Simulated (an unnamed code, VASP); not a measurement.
This is a calculation of Rb3Zn for VASP 6.6.1.

Contents of INCAR:

```
ALGO = Fast
EDIFF = 1E-6
ENCUT = 520
GGA = PE
ISIF = 2
ISMEAR = -1
LASPH = True
LCHARG = False
LREAL = False
LWAVE = False
NBANDS = 28
NELM = 60
PREC = Accurate
SIGMA = 0.05
```

File KPOINTS:

```
k-points
0
Gamma
  6 6 6
```

The input POSCAR:

```
Rb3Zn
1.0
   -3.1396880000      3.1396880000      6.3175350000
    3.1396880000     -3.1396880000      6.3175350000
    3.1396880000      3.1396880000     -6.3175350000
Rb Zn
3 1
Direct
    0.5000000000      0.5000000000      0.0000000000
    0.2500000000      0.7500000000      0.5000000000
    0.7500000000      0.2500000000      0.5000000000
    0.0000000000      0.0000000000      0.0000000000
```

Potentials or basis: VASP PAW PBE potentials, release 64 (Rb_sv, Zn).

The run is started by

```console
$ cat potpaw_PBE.64/Rb_sv/POTCAR potpaw_PBE.64/Zn/POTCAR > POTCAR
$ mpirun -np 1 vasp_std > vasp.out
```

Translate it to the unnamed code. Potentials there: unnamed-code PAW.

As run (the cutoff follows the program's own potentials):

The input input.yaml:

```yaml
crystal:
  lattice:
    - [-3.139688, 3.139688, 6.317535]
    - [3.139688, -3.139688, 6.317535]
    - [3.139688, 3.139688, -6.317535]
  atoms:
    - { symbol: Rb, position: [0.5, 0.5, 0.0] }
    - { symbol: Rb, position: [0.25, 0.75, 0.5] }
    - { symbol: Rb, position: [0.75, 0.25, 0.5] }
    - { symbol: Zn, position: [0.0, 0.0, 0.0] }
hamiltonian:
  xc: pbe
  pseudopotentials: { kind: paw }
kpoints:
  mp_grid: { grid: [6, 6, 6] }
scf:
  occupations: { method: fermi_dirac, width: 0.05 }
output:
  forces: true
  stress: true
  eigenvalues: true
```

Potentials or basis: unnamed-code PAW.

The run is started by

```console
$ dft run input.yaml --threads 2 --pin off --max-ram 5120MiB --backend cpu --events-out ev --progress --plain --runs-dir out
```

Both were run:

|  | VASP | unnamed code | unnamed code less VASP |
| --- | --- | --- | --- |
| gap on the k mesh at the Fermi level (eV) | none | none | - |
| pressure (GPa) | 0.1 | 0.1 | 0.00 |
| traceless stress, the component that is largest in VASP (GPa) | -0.07 | -0.07 | 0.000 |

A gap of «none» marks a metal or a gap that the smearing closes. The functional is the same, so the differences come from potentials, cutoffs and numerics.

How long it took:

|  | VASP | unnamed code |
| --- | --- | --- |
| wall time | not given | 14 s |
| run on | 1 core | 2 threads |
| processor | Intel Xeon 6975P-C (Granite Rapids) | Intel Xeon at 2.5 GHz (Skylake/Cascade Lake) |
| launch command | `mpirun -np 1 vasp_std > vasp.out` | `dft run input.yaml --threads 2 --pin off --max-ram 5120MiB --backend cpu --events-out ev --progress --plain --runs-dir out` |

Each time is that of a single run on a host shared with other jobs, which can slow it. A time includes anything else that the run computed. The unnamed code was a development build. These times show the scale of the cost.
